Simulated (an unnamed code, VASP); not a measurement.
## One calculation of Si3N, two programs

```
CELL_PARAMETERS angstrom
3.83334 0.00000 0.00000
0.00000 5.42117 0.00000
0.00000 0.00000 22.48776
ATOMIC_POSITIONS crystal
Si 0.50000 0.00000 0.17787
Si 0.00000 0.25000 0.17787
Si 0.00000 0.50388 0.26087
Si 0.50000 0.74612 0.26087
Si 0.50000 0.00860 0.34186
Si 0.00000 0.24140 0.34186
N 0.00000 0.34194 0.50640
N 0.00000 0.34194 0.55531
```

Alike in both runs: task single point; functional PBE; dispersion D3(BJ); k mesh 7 × 5 × 1; occupations gaussian, width 0.05 eV; no spin polarisation.

|  | VASP | unnamed code |
| --- | --- | --- |
| version | VASP 6.6.1 | unnamed code |
| potentials or method | VASP PAW PBE potentials, release 64 (Si, N_h) | scalar-relativistic, plane waves, PAW |
| plane-wave cutoff (eV) | 1000 | 420 |
| valence electrons in the cell | 34 | 34 |

The unnamed code gave:

```
gap on the k mesh at the Fermi level (eV)  : none
rms of the force components (eV/Å)         : 0.188
work function, face that differs most (eV) : 4.83
```

Q: What did VASP give for the same quantities?

A: gap on the k mesh at the Fermi level (eV): none; rms of the force components (eV/Å): 0.200; work function, face that differs most (eV): 4.84.

Atom by atom the forces differ by 0.023 eV/Å (rms over components). A gap of «none» marks a metal or a gap that the smearing closes.

Cost of the runs:

- unnamed code: 14 s of wall time on 1 thread of an Arm Neoverse V2, started by `dft run input.yaml --threads 1 --pin off --max-ram 3072MiB --backend cpu --events-out ev --progress --plain --runs-dir out`.

Each time is that of a single run on a host shared with other jobs, which can slow it. A run may also have computed things that aren't shown. The unnamed code was a development build.
